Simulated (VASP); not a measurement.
# NiO2 (P6_3/mmc) in VASP: single point with PBEsol

Aim: the single point of NiO2 with PBEsol.

Everything below comes from runs of VASP 6.6.1. Logs are shortened: lines on timing, memory, paths and dates and some standing lists are left out, and cuts for length are marked.

**1. The cell of the first run**

The structure is hexagonal, space group P6_3/mmc (No. 194). Conventional cell: a = 2.783 Å, b = 2.783 Å, c = 10.843 Å, α = 90.00°, β = 90.00°, γ = 120.00°. Ni (site symmetry -3m) has 6 O at 1.86 Å within 2.5 Å. Within 2.5 Å of O (site symmetry 3m) lie 3 Ni at 1.86 Å and 3 O at 2.46 Å.

**2. Single point, PBEsol**

INCAR reads:

```
ALGO = Normal
EDIFF = 1E-6
ENCUT = 700
GGA = PS
GGA_COMPAT = False
ISIF = 2
ISMEAR = 0
LASPH = True
LCHARG = True
LELF = True
LREAL = False
LVHAR = True
LWAVE = False
NBANDS = 39
NELM = 120
PREC = Accurate
SIGMA = 0.05
```

KPOINTS reads:

```
k-points
0
Gamma
  12 12 4
```

POSCAR reads:

```
NiO2
1.0
    2.7833395248      0.0000000000      0.0000000000
   -1.3916697624      2.4104427359      0.0000000000
    0.0000000000      0.0000000000     10.8430490062
Ni O
2 4
Direct
    0.0000000000      0.0000000000      0.0000000000
    0.0000000000      0.0000000000      0.5000000000
    0.6666666667      0.3333333333      0.0860929541
    0.6666666667      0.3333333333      0.4139070459
    0.3333333333      0.6666666667      0.9139070459
    0.3333333333      0.6666666667      0.5860929541
```

Potentials or basis: VASP PAW PBE potentials, release 64 (Ni_sv_GW, O).

Started as:

```
$ cat potpaw_PBE.64/Ni_sv_GW/POTCAR potpaw_PBE.64/O/POTCAR > POTCAR
$ mpirun -np 1 vasp_std > vasp.out
```

OUTCAR:

```text
EDIFF = 1E-6
   ENCUT = 700
   GGA = PS
   ISIF = 2
   ISMEAR = 0
   LASPH = True
   LREAL = False
   NELM = 120
   PREC = Accurate

 ion  position               nearest neighbor table
   1  0.000  0.000  0.000-   3 1.86   5 1.86   3 1.86   5 1.86   3 1.86   5 1.86
   2  0.000  0.000  0.500-   4 1.86   6 1.86   4 1.86   6 1.86   4 1.86   6 1.86
   3  0.667  0.333  0.086-   1 1.86   1 1.86   1 1.86
   4  0.667  0.333  0.414-   2 1.86   2 1.86   2 1.86
   5  0.333  0.667  0.914-   1 1.86   1 1.86   1 1.86
   6  0.333  0.667  0.586-   2 1.86   2 1.86   2 1.86

  LATTYP: Found a hexagonal cell.
 ALAT       =     2.7833395248
 C/A-ratio  =     3.8956975639

  Lattice vectors:

 A1 = (   2.7833395248,   0.0000000000,   0.0000000000)
 A2 = (  -1.3916697624,   2.4104427359,   0.0000000000)
 A3 = (   0.0000000000,   0.0000000000,  10.8430490062)

Analysis of symmetry for initial positions (statically):
=====================================================================
 Subroutine PRICEL returns:
 Original cell was already a primitive cell.

 Routine SETGRP: Setting up the symmetry group for a
 hexagonal supercell.

 Subroutine GETGRP returns: Found 24 space group operations
 (whereof 12 operations were pure point group operations)
 out of a pool of 24 trial point group operations.

The static configuration has the point symmetry D_3d.
 The point group associated with its full space group is D_6h.

Analysis of symmetry for dynamics (positions and initial velocities):
=====================================================================
 Subroutine PRICEL returns:
 Original cell was already a primitive cell.

 Routine SETGRP: Setting up the symmetry group for a
 hexagonal supercell.

 Subroutine GETGRP returns: Found 24 space group operations
 (whereof 12 operations were pure point group operations)
 out of a pool of 24 trial point group operations.

The dynamic configuration has the point symmetry D_3d.
 The point group associated with its full space group is D_6h.

 Subroutine INISYM returns: Found 24 space group operations
 (whereof 12 operations are pure point group operations),
 and found     1 'primitive' translations

----------------------------------------------------------------------------------------

                                     Primitive cell

  volume of cell :      72.7469

  direct lattice vectors                    reciprocal lattice vectors
     2.783339525  0.000000000  0.000000000     0.359280638  0.207430773  0.000000000
    -1.391669762  2.410442736  0.000000000     0.000000000  0.414861546  0.000000000
     0.000000000  0.000000000 10.843049006     0.000000000  0.000000000  0.092224982

  length of vectors
     2.783339525  2.783339525 10.843049006     0.414861546  0.414861546  0.092224982

  position of ions in fractional coordinates (direct lattice)
     0.000000000  0.000000000  0.000000000
     0.000000000  0.000000000  0.500000000
     0.666666667  0.333333333  0.086092954
     0.666666667  0.333333333  0.413907046
     0.333333333  0.666666667  0.913907046
     0.333333333  0.666666667  0.586092954

  ion indices of the primitive-cell ions
   primitive index   ion index
                 1           1
                 2           2
                 3           3
                 4           4
                 5           5
                 6           6

----------------------------------------------------------------------------------------

 KPOINTS: k-points

Automatic generation of k-mesh.
 Grid dimensions read from file:
 generate k-points for:   12   12    4

 Generating k-lattice:

  Cartesian coordinates                     Fractional coordinates (reciprocal lattice)
     0.029940053  0.017285898  0.000000000     0.083333333  0.000000000  0.000000000
     0.000000000  0.034571796  0.000000000     0.000000000  0.083333333  0.000000000
     0.000000000  0.000000000  0.023056246     0.000000000  0.000000000  0.250000000

  Length of vectors
     0.034571796  0.034571796  0.023056246

  Shift w.r.t. Gamma in fractional coordinates (k-lattice)
     0.000000000  0.000000000  0.000000000

 Subroutine IBZKPT returns following result:
 ===========================================

 Found     57 irreducible k-points:

 Following reciprocal coordinates:
            Coordinates               Weight
  0.000000  0.000000  0.000000      1.000000
  0.083333  0.000000  0.000000      6.000000
  0.166667  0.000000  0.000000      6.000000
  0.250000  0.000000  0.000000      6.000000
  0.333333  0.000000  0.000000      6.000000
  0.416667  0.000000  0.000000      6.000000
[... 16 lines left out ...]
  0.250000  0.000000  0.250000     12.000000
  0.333333  0.000000  0.250000     12.000000
 [... further k-points ...]
   k-points           NKPTS =     57   k-points in BZ     NKDIM =     57   number of bands    NBANDS=     39
   number of dos      NEDOS =    301   number of ions     NIONS =      6
   total plane-waves  NPLWV =  55296
   dimension x,y,z NGX =    24 NGY =   24 NGZ =   96
   dimension x,y,z NGXF=    48 NGYF=   48 NGZF=  192
   ions per type =               2   4
   NGX,Y,Z   is equivalent  to a cutoff of  14.33, 14.33, 14.72 a.u.
   NGXF,Y,Z  is equivalent  to a cutoff of  28.67, 28.67, 29.44 a.u.
 SYSTEM =  unknown system
   PREC   = accura    normal or accurate (medium, high low for compatibility)
   ISTART =      0    job   : 0-new  1-cont  2-samecut
   ICHARG =      2    charge: 1-file 2-atom 10-const
   ISPIN  =      1    spin polarized calculation?
   LNONCOLLINEAR =      F non collinear calculations
   LSORBIT =      F    spin-orbit coupling
   LASPH  =      T    aspherical Exc in radial PAW
   ENCUT  =  700.0 eV  51.45 Ry    7.17 a.u.   6.00  6.00 23.39*2*pi/ulx,y,z
   NELM   =    120;   NELMIN=  2; NELMDL= -5     # of ELM steps
   EDIFF  = 0.1E-05   stopping-criterion for ELM
   LREAL  =      F    real-space projection
   EDIFFG = 0.1E-04   stopping-criterion for IOM
   NSW    =      0    number of steps for IOM
   IBRION =     -1    ionic relax: 0-MD 1-quasi-New 2-CG
   NFREE  =      0    steps in history (QN), initial steepest desc. (CG)
   ISIF   =      2    stress and relaxation
   ISYM   =      2    0-nonsym 1-usesym 2-fastsym
   POTIM  = 0.5000    time-step for ionic-motion
   TEBEG  =    0.0;   TEEND  =   0.0 temperature during run
   PSTRESS=    0.0 pullay stress
   NELECT =      60.0000    total number of electrons
   NUPDOWN=      -1.0000    fix difference up-down
   EMIN   =  10.00;   EMAX   =-10.00  energy-range for DOS
   EFERMI =   0.00;   METHOD = LEGACY
   ISMEAR =     0;   SIGMA  =   0.05  broadening in eV -4-tet -1-fermi 0-gaus
   EFERMI_NEDOS =   21; number of points for ismear=-14 and -15
   IALGO  =     38    algorithm
   IMIX   =      4    mixing-type and parameters
     AMIX     =   0.40;   BMIX     =  1.00
     AMIX_MAG =   1.60;   BMIX_MAG =  1.00
  volume/ion in A,a.u.               =      12.12        81.82
  Fermi-wavevector in a.u.,A,eV,Ry     =   1.535278  2.901255 32.070012  2.357079
  Thomas-Fermi vector in A             =   2.642089
   LORBIT       =      0    0 simple, 1 ext, 2 COOP (PROOUT), +10 PAW based schemes
   GGA     = PS    functional components
   LHFCALC =     F    Hartree Fock is set to
   AEXX    =    0.0000 exact exchange contribution
   IVDW    =     0    specifies the selected vdW correction
   LEPSILON=     F    determine dielectric tensor
   LRPA    =     F    only Hartree local field effects (RPA)
 non-spin polarized calculation
 Gauss-broadening in eV      SIGMA  =   0.05
  energy-cutoff  :      700.00
  volume of cell :       72.75
 maximum number of plane-waves:      3105
   NGX = 13   NGY = 13   NGZ = 47

 number of electron      60.0000050 magnetization

 Free energy of the ion-electron system (eV)
  ---------------------------------------------------
  ext. energy  EPLUGINS =         0.00000000
  ---------------------------------------------------
  free energy    TOTEN  =       -39.56716064 eV

  energy without entropy =      -39.56716064  energy(sigma->0) =      -39.56716064

 E-fermi :   0.9879     XC(G=0):  -9.9526

 val. band max:        0.6699963807   @ k =   0.0833   0.0833   0.0000
 cond. band min:       1.8201766667   @ k =   0.2500   0.0000   0.0000
 fundamental gap:      1.1501802861
 Fermi energy:         0.9878672754

 k-point     1 :       0.0000    0.0000    0.0000
  band No.  band energies     occupation
      1    -103.2141      2.00000
      2    -103.2137      2.00000
      3     -63.7934      2.00000
      4     -63.7934      2.00000
      5     -63.7932      2.00000
      6     -63.7932      2.00000
[... 31 lines left out ...]
     38      11.6497      0.00000
     39      12.8528      0.00000

 k-point     2 :       0.0833    0.0000    0.0000
  band No.  band energies     occupation
      1    -103.2136      2.00000
      2    -103.2136      2.00000
      3     -63.7971      2.00000
      4     -63.7971      2.00000
      5     -63.7942      2.00000
      6     -63.7942      2.00000
[... 31 lines left out ...]
     38      11.9850      0.00000
     39      13.3359      0.00000

 k-point     3 :       0.1667    0.0000    0.0000
  band No.  band energies     occupation
      1    -103.2128      2.00000
      2    -103.2128      2.00000
      3     -63.8075      2.00000
      4     -63.8074      2.00000
      5     -63.7967      2.00000
      6     -63.7967      2.00000
[... 31 lines left out ...]
     38      12.8155      0.00000
     39      13.7417      0.00000

 k-point     4 :       0.2500    0.0000    0.0000
  band No.  band energies     occupation
      1    -103.2116      2.00000
      2    -103.2115      2.00000
      3     -63.8215      2.00000
      4     -63.8214      2.00000
      5     -63.8001      2.00000
      6     -63.8001      2.00000
[... 31 lines left out ...]
     38      13.7434      0.00000
     39      14.1477      0.00000
[... 754 lines left out ...]
     38      12.5839      0.00000
     39      13.8883      0.00000

 k-point    23 :       0.2500    0.0000    0.2500
  band No.  band energies     occupation
      1    -103.2115      2.00000
      2    -103.2115      2.00000
      3     -63.8214      2.00000
      4     -63.8214      2.00000
      5     -63.8001      2.00000
      6     -63.8001      2.00000
[... 31 lines left out ...]
     38      13.3785      0.00000
     39      14.4737      0.00000

 k-point    24 :       0.3333    0.0000    0.2500
  band No.  band energies     occupation
      1    -103.2103      2.00000
      2    -103.2102      2.00000
      3     -63.8354      2.00000
      4     -63.8354      2.00000
      5     -63.8035      2.00000
      6     -63.8035      2.00000
[... 31 lines left out ...]
     38      13.8661      0.00000
     39      14.7356      0.00000

 [... further k-points ...]

------------------------ aborting loop because EDIFF is reached ----------------------------------------

  FORCE on cell =-STRESS in cart. coord.  units (eV):
  Direction    XX          YY          ZZ          XY          YZ          ZX
  --------------------------------------------------------------------------------------
  -------------------------------------------------------------------------------------
  Total        0.1061569      0.1061569     -0.1454415      0.0000000      0.0000000      0.0000000
  in kB        2.3379989      2.3379989     -3.2032027      0.0000000      0.0000000      0.0000000
  external PRESSURE =       0.4909317 kB  Pullay stress =       0.0000000 kB

 VOLUME and BASIS-vectors are now :
 -----------------------------------------------------------------------------
  energy-cutoff  :      700.00
  volume of cell :       72.75
      direct lattice vectors                 reciprocal lattice vectors
     2.783339525  0.000000000  0.000000000     0.359280638  0.207430773  0.000000000
    -1.391669762  2.410442736  0.000000000     0.000000000  0.414861546  0.000000000
     0.000000000  0.000000000 10.843049006     0.000000000  0.000000000  0.092224982

 POSITION                                       TOTAL-FORCE (eV/Angst)
 -----------------------------------------------------------------------------------
      0.00000      0.00000      0.00000        -0.000000     -0.000000      0.000000
      0.00000      0.00000      5.42152        -0.000000     -0.000000      0.000000
      1.39167      0.80348      0.93351         0.000000     -0.000000      0.041404
      1.39167      0.80348      4.48801        -0.000000      0.000000     -0.041404
     -0.00000      1.60696      9.90954        -0.000000      0.000000     -0.041404
     -0.00000      1.60696      6.35503        -0.000000     -0.000000      0.041404
 -----------------------------------------------------------------------------------
    total drift:                               -0.000000      0.000000      0.000000

  FREE ENERGIE OF THE ION-ELECTRON SYSTEM (eV)
  ---------------------------------------------------
  free  energy   TOTEN  =       -39.5671606381 eV

  energy  without entropy=      -39.5671606381  energy(sigma->0) =      -39.56716064
```

Run time: 7.1 min. Hardware: 1 thread of AMD EPYC 7R13 (Zen 3), shared host; peak memory 0.35 GiB.

Results:

| Item | Value |
| --- | --- |
| Free energy | -39.5672 eV |
| Pressure | 0.0 GPa |
| Largest force | 0.041 eV/Å |
| Band gap on the k mesh | 1.15 eV (least direct gap 1.39 eV) |

Forces in eV/Å, atoms in the order of the input:
```
Ni   0.000  0.000  0.000
Ni   0.000  0.000  0.000
O    0.000  0.000  0.041
O    0.000  0.000 -0.041
O    0.000  0.000 -0.041
O    0.000  0.000  0.041
```

Stress tensor (GPa, compression positive):
```
 0.23  0.00  0.00
 0.00  0.23  0.00
 0.00  0.00 -0.32
```

Levels at points of the mesh, in eV from the valence-band top:
```csv
k point,band 27,band 28,band 29,band 30,band 31,band 32,band 33,band 34
"(0.00, 0.00, 0.00)",-1.07,-1.07,-0.21,-0.07,2.38,2.38,2.39,2.39
"(0.50, 0.00, 0.00)",-1.62,-1.60,-1.00,-0.97,1.65,1.77,2.26,2.27
"(0.00, 0.00, 0.50)",-1.08,-1.08,-0.13,-0.13,2.38,2.38,2.38,2.38
"(0.50, 0.00, 0.50)",-1.61,-1.61,-0.98,-0.98,1.71,1.71,2.27,2.27
```

Caveat: the PAW data sets were made with another functional, which shifts forces and pressure a little; the run has no spin polarisation.
